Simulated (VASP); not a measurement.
# Sb (I4/mmm) in VASP: notebook, part 2 of 2

VASP 6.6.1. The steps go on from the part before.

## Step 4: Electric field gradients, PBEsol (zz strain of -1 %)

Input file INCAR:

```
SYSTEM = Sb
PREC = Accurate
ENCUT = 520
EDIFF = 1E-8
ISMEAR = -1
SIGMA = 0.03
LREAL = .False.
LASPH = .True.
NELM = 100
ALGO = Normal
ISIF = 2
LWAVE = .False.
LCHARG = .False.
GGA = PS
LEFG = .True.
ISYM = 0
NBANDS = 8
```

Input file KPOINTS:

```
Automatic mesh
0
Gamma
  13 13 15
  0 0 0
```

Input file POSCAR:

```
Sb
1.0
   -1.5050000000      1.5050000000      2.4552000000
    1.5050000000     -1.5050000000      2.4552000000
    1.5050000000      1.5050000000     -2.4552000000
Sb
1
Direct
    0.0000000000      0.0000000000      0.0000000000
```

Potentials or basis: VASP PAW PBE potentials, release 64 (Sb).

Command:

```
$ cat potpaw_PBE.64/Sb/POTCAR > POTCAR
$ mpirun -np 1 vasp_std > vasp.out
```

OUTCAR:

```text
SYSTEM = Sb
   PREC = Accurate
   ENCUT = 520
   EDIFF = 1E-8
   ISMEAR = -1
   LREAL = .False.
   LASPH = .True.
   NELM = 100
   ISIF = 2
   GGA = PS
   ISYM = 0

 ion  position               nearest neighbor table
   1  0.000  0.000  0.000-

IMPORTANT INFORMATION: All symmetrisations will be switched off!
NOSYMM: (Re-)initialisation of all symmetry stuff for point group C_1.

----------------------------------------------------------------------------------------

                                     Primitive cell

  volume of cell :      22.2444

  direct lattice vectors                    reciprocal lattice vectors
    -1.505000000  1.505000000  2.455200000     0.000000000  0.332225914  0.203649397
     1.505000000 -1.505000000  2.455200000     0.332225914  0.000000000  0.203649397
     1.505000000  1.505000000 -2.455200000     0.332225914  0.332225914  0.000000000

  length of vectors
     3.249316396  3.249316396  3.249316396     0.389675679  0.389675679  0.469838393

  position of ions in fractional coordinates (direct lattice)
     0.000000000  0.000000000  0.000000000

  ion indices of the primitive-cell ions
   primitive index   ion index
                 1           1

----------------------------------------------------------------------------------------

 KPOINTS: Automatic mesh

Automatic generation of k-mesh.
 Grid dimensions read from file:
 generate k-points for:   13   13   15

 Generating k-lattice:

[... 139 lines left out ...]
      1      -3.5238      2.00000
      2      17.7564      0.00000
      3      17.9371      0.00000
      4      17.9398      0.00000
      5      21.3273      0.00000
      6      21.5215      0.00000
      7      22.2677      0.00000
      8      22.2694      0.00000
[... 243 lines left out ...]
 k-point    24 :       0.2308    0.1538    0.0000
  band No.  band energies     occupation
      1      -1.2486      2.00000
      2      10.0585      2.00000
      3      12.5067      0.00000
      4      15.1931      0.00000
      5      20.1914      0.00000
      6      21.2514      0.00000
      7      22.8357      0.00000
      8      23.8359      0.00000

 [... further k-points ...]

------------------------ aborting loop because EDIFF is reached ----------------------------------------

  FORCE on cell =-STRESS in cart. coord.  units (eV):
  Direction    XX          YY          ZZ          XY          YZ          ZX
  --------------------------------------------------------------------------------------
  -------------------------------------------------------------------------------------
  Total        2.3942898      2.3942899      2.1324373      0.0141830     -0.0201372     -0.0201372
  in kB      172.4516842    172.4516844    153.5914344      1.0215483     -1.4504036     -1.4504038
  external PRESSURE =     166.1649343 kB  Pullay stress =       0.0000000 kB

 VOLUME and BASIS-vectors are now :
 -----------------------------------------------------------------------------
  energy-cutoff  :      520.00
  volume of cell :       22.24
      direct lattice vectors                 reciprocal lattice vectors
    -1.505000000  1.505000000  2.455200000     0.000000000  0.332225914  0.203649397
     1.505000000 -1.505000000  2.455200000     0.332225914  0.000000000  0.203649397
     1.505000000  1.505000000 -2.455200000     0.332225914  0.332225914  0.000000000

 POSITION                                       TOTAL-FORCE (eV/Angst)
 -----------------------------------------------------------------------------------
      0.00000      0.00000      0.00000         0.000000      0.000000     -0.000000
 -----------------------------------------------------------------------------------
    total drift:                                0.000000      0.000000     -0.000000

  FREE ENERGIE OF THE ION-ELECTRON SYSTEM (eV)
  ---------------------------------------------------
  free  energy   TOTEN  =        -4.1327049754 eV

  energy  without entropy=       -4.1309652850  energy(sigma->0) =       -4.13183513

 Electric field gradients (V/A^2)
---------------------------------------------------------------------
 ion       V_xx      V_yy      V_zz      V_xy      V_xz      V_yz
---------------------------------------------------------------------
   1     -18.040   -18.040    36.081     3.500    -0.185    -0.185
---------------------------------------------------------------------

 Electric field gradients after diagonalization (V/A^2)
 (convention: |V_zz| > |V_xx| > |V_yy|)
----------------------------------------------------------------------
 ion       V_xx      V_yy      V_zz     asymmetry (V_yy - V_xx)/ V_zz
----------------------------------------------------------------------
   1     -21.540   -14.542    36.082       0.194
----------------------------------------------------------------------

           NMR quadrupolar parameters

 Cq : quadrupolar parameter    Cq=e*Q*V_zz/h
 eta: asymmetry parameters     (V_yy - V_xx)/ V_zz
 Q  : nuclear electric quadrupole moment in mb (millibarn)
----------------------------------------------------------------------
 ion       Cq(MHz)       eta       Q (mb)
----------------------------------------------------------------------
   1       0.087       0.194       1.000
----------------------------------------------------------------------
```

Wall time 1.9 min (1 thread of Intel Xeon 8481C, shared host); peak memory 0.33 GiB.

What came out:

```
Free energy                             : -4.1327 eV
Pressure                                : 16.6 GPa
Band gap on the k mesh                  : zero (an odd number of electrons rules out a gap without spin polarisation)
Largest electric field gradient by atom : Sb +36.1 V/Å²
```

Stress tensor (GPa, compression positive):
```
17.25  0.10 -0.15
 0.10 17.25 -0.15
-0.15 -0.15 15.36
```

Electric field gradients, principal values (V/Å²):
```csv
atom,least,middle,greatest (by size)
1 Sb,-14.542,-21.540,36.082
```

Caveat: the cell differs from its parent crystal (zz strain of -1 %); the cell stands under pressure; without QUAD_EFG the Cq values of the log hold for a quadrupole moment of 1 mb, not for the nuclei; the PAW data sets were made with another functional, which shifts forces and pressure a little; spin-orbit coupling is left out, which moves the levels of the heavy elements; an odd number of electrons without spin polarisation forces a metal; a magnetic or distorted state may lie lower.
